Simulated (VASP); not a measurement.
Input of a VASP 6.6.1 run:

Contents of INCAR:

```
ALGO = Normal
EDIFF = 1E-6
ENCUT = 500
GGA = PE
GGA_COMPAT = False
ISIF = 2
ISMEAR = 0
LASPH = True
LCHARG = True
LELF = True
LREAL = False
LVHAR = True
LWAVE = False
NBANDS = 13
NELM = 120
PREC = Accurate
SIGMA = 0.020999999999999998
```

File KPOINTS:

```
k-points
0
Gamma
  12 12 12
```

POSCAR

```
Ge
1.0
   -1.6084200000      1.6084200000      1.8731800000
    1.6084200000     -1.6084200000      1.8731800000
    1.6084200000      1.6084200000     -1.8731800000
Ge
1
Direct
    0.5000000000      0.5000000000      0.0000000000
```

Potentials or basis: VASP PAW PBE potentials, release 64 (Ge_d).

The run is started by

```console
$ cat potpaw_PBE.64/Ge_d/POTCAR > POTCAR
$ mpirun -np 1 vasp_std > vasp.out
```

Question: What does it give for the pressure?

Answer: 0.7 GPa.

Question: What does it give for the band gap on the k mesh?

Answer: Zero (bands 7 and 8 overlap by 11.31 eV).

Stress tensor (GPa, compression positive):
```
0.36 0.00 0.00
0.00 0.36 0.00
0.00 0.00 1.32
```

Cost: the PBE single point behind this took 19 s on one MPI rank of Intel Xeon 8481C. The host was shared with other jobs.
